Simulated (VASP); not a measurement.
Input of a VASP 6.6.1 run:

INCAR

```
ALGO = Normal ; EDIFF = 1E-7
EDIFFG = -0.08 ; ENCUT = 500
GGA = PE ; GGA_COMPAT = F
IBRION = 2 ; ISIF = 3
ISMEAR = 0 ; LASPH = T
LCHARG = F ; LREAL = F
LWAVE = F ; NELM = 120
NELMIN = 4 ; NSW = 36
PREC = Accurate ; SIGMA = 0.2
```

File KPOINTS:

```
k-points
0
Gamma
  5 5 6
```

The input POSCAR:

```
Ru2Pt
1.0
    4.3339631700      0.0000000000      0.0000000000
   -2.1669815900      3.7533222100      0.0000000000
    0.0000000000      0.0000000000      3.1534627300
Ru Pt
2 1
Direct
    0.3333333300      0.6666666700      0.0000000000
    0.6666666700      0.3333333300      0.0000000000
    0.0000000000      0.0000000000      0.5000000000
```

Potentials or basis: VASP PAW PBE potentials, release 64 (Ru_pv, Pt).

The run is started by

```bash
$ cat potpaw_PBE.64/Ru_pv/POTCAR potpaw_PBE.64/Pt/POTCAR > POTCAR
$ mpirun -np 1 vasp_std > vasp.out
```

**Question.** Estimate the relaxed cell.

**Answer.** a = 4.346 Å, b = 4.346 Å, c = 2.707 Å, α = 90.00°, β = 90.00°, γ = 120.00°.

**Question.** What does it give for the space group after relaxing (to 0.1 Å)?

**Answer.** P6/mmm (No. 191).

**Question.** Predict the band gap on the k mesh.

**Answer.** Zero (bands 19 and 20 overlap by 1.91 eV).

Final structure:
```
Ru Pt
1.0
     4.34574    0.00000    0.00000
    -2.17287    3.76352    0.00000
     0.00000    0.00000    2.70699
Ru Pt
2 1
Direct
  0.33333 0.66667 0.00000
  0.66667 0.33333 0.00000
  0.00000 0.00000 0.50000
```

Caveat: spin-orbit coupling is left out, which moves the levels of the heavy elements.

Time and hardware: the PBE cell relaxation behind this (3 atoms in its input) needed 2 min of wall time on one MPI rank of Intel Xeon (Emerald Rapids). The host was shared with other jobs, which can slow a run.
